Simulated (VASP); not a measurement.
Runs of VASP 6.6.1 on CdTe. The structure is that of space group F-43m (No. 216), or close to it. The cells are those of the table. 

| cell | k mesh | smearing | gap on the mesh (eV) | pressure (GPa) |
| --- | --- | --- | --- | --- |
| a = 4.608 Å, angles 60.0°, 2 atoms | 8 × 8 × 8 | gaussian 0.02 eV | (b) | 0.1 |
| a = 4.533 Å, angles 60.0°, 2 atoms | 6 × 6 × 6 | gaussian 0.1 eV | 0.87 | (a) |
| a = 4.742 Å, angles 60.0°, 2 atoms | 8 × 8 × 8 | gaussian 0.02 eV | 0.47 | -2.7 |
| a = 4.654 Å, angles 60.0°, 2 atoms | 8 × 8 × 8 | gaussian 0.02 eV | (c) | -1.0 |
| a = 4.698 Å, angles 60.0°, 2 atoms | 8 × 8 × 8 | gaussian 0.02 eV | 0.55 | -1.9 |

Alike in all rows: task single point; level PBE+D3(BJ); potentials or basis VASP PAW PBE potentials, release 64 (Cd, Te); no spin polarisation; cutoff (eV) 500.

Question: Fill in the values left out.

Answer: (a) 2.4; (b) 0.72; (c) 0.63.

Caveats: spin-orbit coupling is left out, which moves the levels of the heavy elements; semilocal functionals underestimate gaps, and a narrow one can read as zero (at least some runs).

A k mesh can miss the band edges, and the runs leave out spin-orbit coupling on Cd, Te.

Cost: 5 timed runs behind this (PBE+D3(BJ) single point; inputs of 2 atoms) took 22 to 28 s of wall time each (median 25 s), on one MPI rank of various AMD EPYC and Intel Xeon processors. Launch command: `mpirun -np 1 vasp_std > vasp.out`. The hosts were shared with other jobs.
